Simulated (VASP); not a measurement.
A run of VASP 6.6.1 is set up as follows.

The input INCAR:

```
SYSTEM = B2P3
PREC     = Accurate       ! precision mode
ENCUT    = 500            ! plane-wave cutoff, eV
EDIFF    = 1E-6           ! SCF threshold, eV
ISMEAR   = 0              ! smearing method
SIGMA    = 0.2            ! smearing width, eV
LREAL    = .False.        ! projectors in reciprocal space
LASPH    = .True.         ! aspherical terms in the spheres
NELM     = 120            ! most SCF steps
ALGO     = Normal         ! electronic algorithm
ISIF     = 2              ! what is computed and relaxed
LWAVE    = .False.        ! write WAVECAR
LCHARG   = .False.        ! write CHGCAR
GGA      = PE             ! functional
NBANDS   = 32             ! bands
GGA_COMPAT= .False.
```

File KPOINTS:

```
Automatic mesh
0
Gamma
  5 5 2
  0 0 0
```

File POSCAR:

```
B2P3
1.0
    3.1607620108     -0.0000000024      0.0000000000
   -1.5803810034      2.7373001979      0.0000000000
    0.0000000000      0.0000000000     15.5123411969
B P
4 6
Direct
    0.3333333333      0.6666666667      0.3649777852
    0.6666666667      0.3333333333      0.8649777852
    0.6666666667      0.3333333333      0.6350222148
    0.3333333333      0.6666666667      0.1350222148
    0.3333333333      0.6666666667      0.5959233827
    0.6666666667      0.3333333333      0.0959233827
    0.6666666667      0.3333333333      0.4040766173
    0.3333333333      0.6666666667      0.9040766173
    0.0000000000      0.0000000000      0.2500000000
    0.0000000000      0.0000000000      0.7500000000
```

Potentials or basis: VASP PAW PBE potentials, release 64 (B, P).

The run is started by

```bash
$ cat potpaw_PBE.64/B/POTCAR potpaw_PBE.64/P/POTCAR > POTCAR
$ mpirun -np 1 vasp_std > vasp.out
```

Question: Estimate the largest force.

Answer: 0.040 eV/Å.

Question: Predict the pressure.

Answer: -0.3 GPa.

Question: What does it give for the band gap on the k mesh?

Answer: Zero (bands 21 and 22 overlap by 2.85 eV).

Forces in eV/Å, atoms in the order of the input:
```
B    0.000  0.000  0.002
B    0.000  0.000  0.002
B    0.000  0.000 -0.002
B    0.000  0.000 -0.002
P    0.000  0.000  0.040
P    0.000  0.000  0.040
P    0.000  0.000 -0.040
P    0.000  0.000 -0.040
P    0.000  0.000  0.000
P    0.000  0.000  0.000
```

Caveat: the k points lie up to 0.46 Å⁻¹ apart, too coarse for converged energies and pressures of a metal; this functional lacks dispersion, which binds the layers, so the pressure and a relaxed spacing across them are unreliable.

Time and hardware: the PBE single point behind this (10 atoms in its input) took 66 s of wall time on one MPI rank of Intel Xeon 8259CL. The host was shared with other jobs, which can slow a run.
